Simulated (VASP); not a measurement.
# MnO (Fm-3m) in VASP: further runs, part 2 of 2

VASP 6.6.1.

## (4) Single point, PBE, collinear spin, ferromagnetic start

INCAR

```
  ALGO = Normal
  EDIFF = 1E-6
  ENCUT = 600
  GGA = PE
  GGA_COMPAT = F
  ISIF = 2
  ISMEAR = -1
  ISPIN = 2
  LASPH = T
  LCHARG = F
  LMAXMIX = 4
  LORBIT = 11
  LREAL = F
  LWAVE = F
  MAGMOM = 4.42 0.24
  NBANDS = 20
  NELM = 200
  PREC = Accurate
  SIGMA = 0.015
```

KPOINTS

```
k-points
0
Gamma
  4 4 4
```

POSCAR

```
MnO
1.0
    0.0000000000      2.2239077028      2.2239077028
    2.2239077028      0.0000000000      2.2239077028
    2.2239077028      2.2239077028      0.0000000000
Mn O
1 1
Direct
    0.0000000000      0.0000000000      0.0000000000
    0.5000000000      0.5000000000      0.5000000000
```

Potentials or basis: VASP PAW PBE potentials, release 64 (Mn_pv, O).

Command:

```sh
cat potpaw_PBE.64/Mn_pv/POTCAR potpaw_PBE.64/O/POTCAR > POTCAR
mpirun -np 1 vasp_std > vasp.out
```

OUTCAR:

```text
EDIFF = 1E-6
   ENCUT = 600
   GGA = PE
   ISIF = 2
   ISMEAR = -1
   ISPIN = 2
   LASPH = T
   LORBIT = 11
   LREAL = F
   NELM = 200
   PREC = Accurate

 ion  position               nearest neighbor table
   1  0.000  0.000  0.000-   2 2.22   2 2.22   2 2.22   2 2.22   2 2.22   2 2.22
   2  0.500  0.500  0.500-   1 2.22   1 2.22   1 2.22   1 2.22   1 2.22   1 2.22

  LATTYP: Found a face centered cubic cell.
 ALAT       =     4.4478154056

  Lattice vectors:

 A1 = (   0.0000000000,   2.2239077028,   2.2239077028)
 A2 = (   2.2239077028,   0.0000000000,   2.2239077028)
 A3 = (   2.2239077028,   2.2239077028,   0.0000000000)

Analysis of symmetry for initial positions (statically):
=====================================================================
 Subroutine PRICEL returns:
 Original cell was already a primitive cell.

 Routine SETGRP: Setting up the symmetry group for a
 face centered cubic supercell.

 Subroutine GETGRP returns: Found 48 space group operations
 (whereof 48 operations were pure point group operations)
 out of a pool of 48 trial point group operations.

The static configuration has the point symmetry O_h .

Analysis of symmetry for dynamics (positions and initial velocities):
=====================================================================
 Subroutine PRICEL returns:
 Original cell was already a primitive cell.

 Routine SETGRP: Setting up the symmetry group for a
 face centered cubic supercell.

 Subroutine GETGRP returns: Found 48 space group operations
 (whereof 48 operations were pure point group operations)
 out of a pool of 48 trial point group operations.

The dynamic configuration has the point symmetry O_h .

Analysis of structural, dynamic, and magnetic symmetry:
=====================================================================
 Subroutine PRICEL returns:
 Original cell was already a primitive cell.

 Routine SETGRP: Setting up the symmetry group for a
 face centered cubic supercell.

 Subroutine GETGRP returns: Found 48 space group operations
 (whereof 48 operations were pure point group operations)
 out of a pool of 48 trial point group operations.

The overall configuration has the point symmetry O_h .

 Subroutine INISYM returns: Found 48 space group operations
 (whereof 48 operations are pure point group operations),
 and found     1 'primitive' translations

----------------------------------------------------------------------------------------

                                     Primitive cell

  volume of cell :      21.9979

  direct lattice vectors                    reciprocal lattice vectors
     0.000000000  2.223907703  2.223907703    -0.224829474  0.224829474  0.224829474
     2.223907703  0.000000000  2.223907703     0.224829474 -0.224829474  0.224829474
     2.223907703  2.223907703  0.000000000     0.224829474  0.224829474 -0.224829474

  length of vectors
     3.145080435  3.145080435  3.145080435     0.389416073  0.389416073  0.389416073

  position of ions in fractional coordinates (direct lattice)
     0.000000000  0.000000000  0.000000000
     0.500000000  0.500000000  0.500000000

  ion indices of the primitive-cell ions
   primitive index   ion index
                 1           1
                 2           2

[... 48 lines left out ...]
   ISPIN  =      2    spin polarized calculation?
   LNONCOLLINEAR =      F non collinear calculations
   LSORBIT =      F    spin-orbit coupling
   LASPH  =      T    aspherical Exc in radial PAW
   ENCUT  =  600.0 eV  44.10 Ry    6.64 a.u.   6.28  6.28  6.28*2*pi/ulx,y,z
   NELM   =    200;   NELMIN=  2; NELMDL= -5     # of ELM steps
   EDIFF  = 0.1E-05   stopping-criterion for ELM
   LREAL  =      F    real-space projection
   EDIFFG = 0.1E-04   stopping-criterion for IOM
   NSW    =      0    number of steps for IOM
   IBRION =     -1    ionic relax: 0-MD 1-quasi-New 2-CG
   NFREE  =      0    steps in history (QN), initial steepest desc. (CG)
   ISIF   =      2    stress and relaxation
   ISYM   =      2    0-nonsym 1-usesym 2-fastsym
   POTIM  = 0.5000    time-step for ionic-motion
   TEBEG  =    0.0;   TEEND  =   0.0 temperature during run
   PSTRESS=    0.0 pullay stress
   NELECT =      19.0000    total number of electrons
   NUPDOWN=      -1.0000    fix difference up-down
   EMIN   =  10.00;   EMAX   =-10.00  energy-range for DOS
   EFERMI =   0.00;   METHOD = LEGACY
   ISMEAR =    -1;   SIGMA  =   0.01  broadening in eV -4-tet -1-fermi 0-gaus
   EFERMI_NEDOS =   21; number of points for ismear=-14 and -15
   IALGO  =     38    algorithm
   IMIX   =      4    mixing-type and parameters
     AMIX     =   0.40;   BMIX     =  1.00
     AMIX_MAG =   1.60;   BMIX_MAG =  1.00
  volume/ion in A,a.u.               =      11.00        74.22
  Fermi-wavevector in a.u.,A,eV,Ry     =   1.559071  2.946217 33.071721  2.430703
  Thomas-Fermi vector in A             =   2.662483
   LORBIT       =     11    0 simple, 1 ext, 2 COOP (PROOUT), +10 PAW based schemes
   GGA     = PE    functional components
   LHFCALC =     F    Hartree Fock is set to
   AEXX    =    0.0000 exact exchange contribution
   IVDW    =     0    specifies the selected vdW correction
   LEPSILON=     F    determine dielectric tensor
   LRPA    =     F    only Hartree local field effects (RPA)
 spin polarized calculation
  energy-cutoff  :      600.00
  volume of cell :       22.00
 maximum number of plane-waves:       754
 NGX is ok and might be reduce to    28
   NGX = 13   NGY = 13   NGZ = 13

 number of electron      18.9999997 magnetization       4.7186653

 Free energy of the ion-electron system (eV)
  ---------------------------------------------------
  ext. energy  EPLUGINS =         0.00000000
  ---------------------------------------------------
  free energy    TOTEN  =       -16.42487348 eV

  energy without entropy =      -16.42296491  energy(sigma->0) =      -16.42391919

 E-fermi :   7.6668     XC(G=0): -11.8620

 val. band max:        7.6470081374   @ k =  -0.2500   0.2500   0.0000
 cond. band min:       7.7063796832   @ k =   0.5000   0.0000   0.0000
 fundamental gap:      0.0593715458
 Fermi energy:         7.6667841790

 spin component 1

 k-point     1 :       0.0000    0.0000    0.0000
  band No.  band energies     occupation
      1     -42.8561      1.00000
      2     -42.8561      1.00000
      3     -42.8561      1.00000
      4     -12.7578      1.00000
      5       3.7567      1.00000
      6       3.7567      1.00000
[... 160 lines left out ...]
      6       1.0990      1.00000
[... 12 lines left out ...]
     19      33.8640      0.00000
     20      34.1010      0.00000
 Fermi energy:         7.6667841790

 spin component 2

 k-point     1 :       0.0000    0.0000    0.0000
  band No.  band energies     occupation
      1     -38.2358      1.00000
      2     -38.2358      1.00000
      3     -38.2358      1.00000
      4     -12.3321      1.00000
      5       4.1268      1.00000
      6       4.1268      1.00000
[... 173 lines left out ...]
     19      35.0855      0.00000
     20      35.3231      0.00000

------------------------ aborting loop because EDIFF is reached ----------------------------------------

  FORCE on cell =-STRESS in cart. coord.  units (eV):
  Direction    XX          YY          ZZ          XY          YZ          ZX
  --------------------------------------------------------------------------------------
  -------------------------------------------------------------------------------------
  Total       -0.2232688     -0.2232688     -0.2232688     -0.0000000      0.0000000      0.0000000
  in kB      -16.2614169    -16.2614169    -16.2614169     -0.0000000      0.0000000      0.0000000
  external PRESSURE =     -16.2614169 kB  Pullay stress =       0.0000000 kB

 VOLUME and BASIS-vectors are now :
 -----------------------------------------------------------------------------
  energy-cutoff  :      600.00
  volume of cell :       22.00
      direct lattice vectors                 reciprocal lattice vectors
     0.000000000  2.223907703  2.223907703    -0.224829474  0.224829474  0.224829474
     2.223907703  0.000000000  2.223907703     0.224829474 -0.224829474  0.224829474
     2.223907703  2.223907703  0.000000000     0.224829474  0.224829474 -0.224829474

 POSITION                                       TOTAL-FORCE (eV/Angst)
 -----------------------------------------------------------------------------------
      0.00000      0.00000      0.00000         0.000000     -0.000000      0.000000
      2.22391      2.22391      2.22391        -0.000000      0.000000     -0.000000
 -----------------------------------------------------------------------------------
    total drift:                                0.000000      0.000000      0.000000

  FREE ENERGIE OF THE ION-ELECTRON SYSTEM (eV)
  ---------------------------------------------------
  free  energy   TOTEN  =       -16.4248734836 eV

  energy  without entropy=      -16.4229649064  energy(sigma->0) =      -16.42391919

 total charge

# of ion       s       p       d       tot
------------------------------------------
    1        0.204   6.174   4.976  11.354
    2        1.559   3.410   0.000   4.969
--------------------------------------------------
tot          1.763   9.584   4.976  16.323

 magnetization (x)

# of ion       s       p       d       tot
------------------------------------------
    1        0.037   0.025   4.230   4.292
    2        0.032   0.162   0.000   0.193
--------------------------------------------------
tot          0.069   0.186   4.230   4.485
```

OSZICAR:

```text
N       E                     dE             d eps       ncg     rms          rms(c)
DAV:   1     0.178388733924E+03    0.17839E+03   -0.11525E+04   640   0.123E+03
DAV:   2    -0.939464133036E+01   -0.18778E+03   -0.17314E+03   648   0.339E+02
DAV:   3    -0.186936239926E+02   -0.92990E+01   -0.92241E+01   728   0.814E+01
DAV:   4    -0.187622386398E+02   -0.68615E-01   -0.68597E-01   728   0.721E+00
DAV:   5    -0.187628609608E+02   -0.62232E-03   -0.62231E-03   716   0.669E-01    0.137E+01
DAV:   6    -0.167503471938E+02    0.20125E+01   -0.93842E+00   820   0.342E+01    0.126E+01
DAV:   7    -0.164303767375E+02    0.31997E+00   -0.14219E+00   744   0.166E+01    0.778E+00
DAV:   8    -0.164341052559E+02   -0.37285E-02   -0.12472E-01   704   0.263E+00    0.458E+00
DAV:   9    -0.164228046603E+02    0.11301E-01   -0.44072E-02   660   0.211E+00    0.120E+00
DAV:  10    -0.164240141910E+02   -0.12095E-02   -0.91842E-03   672   0.105E+00    0.388E-01
DAV:  11    -0.164247798789E+02   -0.76569E-03   -0.11916E-03   700   0.358E-01    0.128E-01
DAV:  12    -0.164248562586E+02   -0.76380E-04   -0.90332E-05   724   0.106E-01    0.409E-02
DAV:  13    -0.164248694498E+02   -0.13191E-04   -0.13656E-05   692   0.293E-02    0.230E-02
DAV:  14    -0.164248734459E+02   -0.39961E-05   -0.30510E-06   700   0.138E-02    0.500E-03
DAV:  15    -0.164248734836E+02   -0.37704E-07   -0.19180E-07   352   0.344E-03
   1 F= -.16424873E+02 E0= -.16423919E+02  d E =-.190858E-02  mag=     4.7187
```

stdout:

```text
POSCAR found type information on POSCAR MnO
 POSCAR found :  2 types and       2 ions
 scaLAPACK will be used
 LDA part: xc-table for (Slater+PW92), standard interpolation
 POSCAR, INCAR and KPOINTS ok, starting setup
 FFT: planning ... GRIDC
 FFT: planning ... GRID_SOFT
 FFT: planning ... GRID
 WAVECAR not read
 entering main loop
```

Wall time 16 s (1 thread of Intel Xeon Platinum 8488C (Sapphire Rapids), shared host); peak memory 0.17 GiB.

What came out:

```
Free energy                                           : -16.4249 eV
Pressure                                              : -1.6 GPa
Net moment                                            : 4.72 μB per cell
Site moments                                          : Mn +4.29; O +0.19 μB
Valence electrons inside the program's atomic spheres : Mn 11.35; O 4.97
```

Caveat: the k points lie up to 0.61 Å⁻¹ apart; a cell with one magnetic atom can't hold antiferromagnetic order, which such compounds often take; semilocal functionals often make such compounds metallic where correlation or magnetic order opens a gap, which also shifts bond lengths. With open d or f shells a metallic result of PBE can be an artefact of self-interaction; +U or a hybrid may open a gap.

## (5) Single point, PBE+D3(BJ), collinear spin, ferromagnetic start

INCAR

```
PREC = Accurate
ENCUT = 600
EDIFF = 1E-6
ISMEAR = 0
SIGMA = 0.1
LREAL = F
LASPH = T
NELM = 200
ALGO = Normal
ISIF = 2
LWAVE = F
LCHARG = T
ISPIN = 2
MAGMOM = 4.42 0.24
LORBIT = 11
LMAXMIX = 4
GGA = PE
IVDW = 12
LELF = T
LVHAR = T
NBANDS = 20
GGA_COMPAT = F
```

KPOINTS

```
regular mesh
0
Gamma
  4 4 4
```

POSCAR is that of step 4.

Command:

```sh
cat potpaw_PBE.64/Mn_pv/POTCAR potpaw_PBE.64/O/POTCAR > POTCAR
mpirun -np 1 vasp_std > vasp.out
```

Wall time 16 s (1 thread of Intel Xeon Platinum 8488C (Sapphire Rapids), shared host); peak memory 0.18 GiB.

It converged, with:

- Free energy: -17.0049 eV
- Pressure: 270.4 GPa
- Net moment: 4.72 μB per cell
- Site moments: Mn +4.29; O +0.19 μB
- Valence electrons inside the program's atomic spheres: Mn 11.35; O 4.97
- Dispersion energy per atom: -0.288 eV

Levels at points of the mesh, in eV from the Fermi level:
Spin up:
```tsv
k point	band 10	band 11	band 12	band 13	band 14	band 15
(0.00, 0.00, 0.00)	-3.37	-2.84	-2.84	-0.68	13.82	16.18
(0.50, 0.00, 0.00)	-2.04	0.04	0.04	3.33	7.56	11.73
(0.50, 0.50, 0.00)	-2.20	-2.20	-2.08	4.87	7.65	10.25
```
Spin down:
```csv
k point,band 5,band 6,band 7,band 8,band 9,band 10
"(0.00, 0.00, 0.00)",-3.54,-3.54,-3.54,0.56,0.56,0.56
"(0.50, 0.00, 0.00)",-7.53,-5.02,-5.02,1.73,1.77,1.77
"(0.50, 0.50, 0.00)",-6.58,-4.51,-4.51,-1.00,1.76,1.96
```

Caveat: the k points lie up to 0.61 Å⁻¹ apart; a cell with one magnetic atom can't hold antiferromagnetic order, which such compounds often take; semilocal functionals often make such compounds metallic where correlation or magnetic order opens a gap, which also shifts bond lengths; pairwise dispersion overbinds metals, which lowers pressure and volume.

## (6) Relaxation of volume and atoms at fixed shape, PBE

INCAR

```
ALGO = Normal ; EDIFF = 1E-7
EDIFFG = -0.04 ; ENCUT = 600
GGA = PE ; GGA_COMPAT = False
IBRION = 2 ; ISIF = 8
ISMEAR = 0 ; LASPH = True
LCHARG = False ; LREAL = False
LWAVE = False ; NELECT = 18.75
NELM = 120 ; NELMIN = 4
NSW = 25 ; PREC = Accurate
SIGMA = 0.1
```

KPOINTS

```
k-points
0
Gamma
  4 4 4
```

POSCAR is that of step 5.

Potentials or basis: VASP PAW PBE potentials, release 64 (Mn_pv, O).

Command:

```sh
cat potpaw_PBE.64/Mn_pv/POTCAR potpaw_PBE.64/O/POTCAR > POTCAR
mpirun -np 1 vasp_std > vasp.out
```

Run time: 32 s. Hardware: 1 thread of Intel Xeon Platinum 8488C (Sapphire Rapids), shared host; peak memory 0.15 GiB.

The run converged. Its results:

* Free energy: -17.7461 eV
* Relaxed volume: 7.55 Å³/atom
* Relaxed cell: a = 2.775 Å, b = 2.775 Å, c = 2.775 Å, α = 60.00°, β = 60.00°, γ = 60.00°
* Space group after relaxing (to 0.05 Å): Fm-3m (No. 225)
* Energy gained by relaxing: 880.4 meV/atom
* Ionic steps: 7

The path:
```tsv
step	energy change (eV)	largest force (eV/Å)	pressure (GPa)	volume (Å³)
1	0.0000	0.0000	-57.48	22.00
2	-0.3477	0.0000	166.81	11.67
3	-1.7560	0.0000	-5.99	15.37
4	-1.7604	0.0000	-1.85	15.19
5	-1.7608	0.0000	1.00	15.07
6	-1.7607	0.0000	-1.27	15.16
7	-1.7609	0.0000	0.00	15.11
```

Final structure:
```
Mn O
1.0
     0.00000    1.96216    1.96216
     1.96216    0.00000    1.96216
     1.96216    1.96216    0.00000
Mn O
1 1
Direct
  0.00000 0.00000 0.00000
  0.50000 0.50000 0.50000
```

Levels at points of the mesh, in eV from the Fermi level:
```tsv
k point	band 6	band 7	band 8	band 9	band 10	band 11	band 12	band 13
(0.00, 0.00, 0.00)	-5.00	-5.00	-2.08	-2.08	-2.08	-1.16	-1.16	3.18
(0.50, 0.00, 0.00)	-7.92	-7.92	-0.27	-0.27	0.14	2.99	2.99	5.89
(0.50, 0.50, 0.00)	-6.27	-6.27	-4.15	-0.31	0.31	0.31	0.91	9.97
```

Caveat: the k points lie up to 0.69 Å⁻¹ apart in the final cell; the cell carries a net charge on a neutralising background, which shifts energy and pressure; the cell is charged against a uniform background, so pressure and absolute levels hang on convention; the volume moved by over 15 % at a fixed basis, so the end points are rough; an odd number of electrons without spin polarisation forces a metal; a magnetic or distorted state may lie lower; the run has no spin polarisation; semilocal functionals often make such compounds metallic where correlation or magnetic order opens a gap, which also shifts bond lengths.
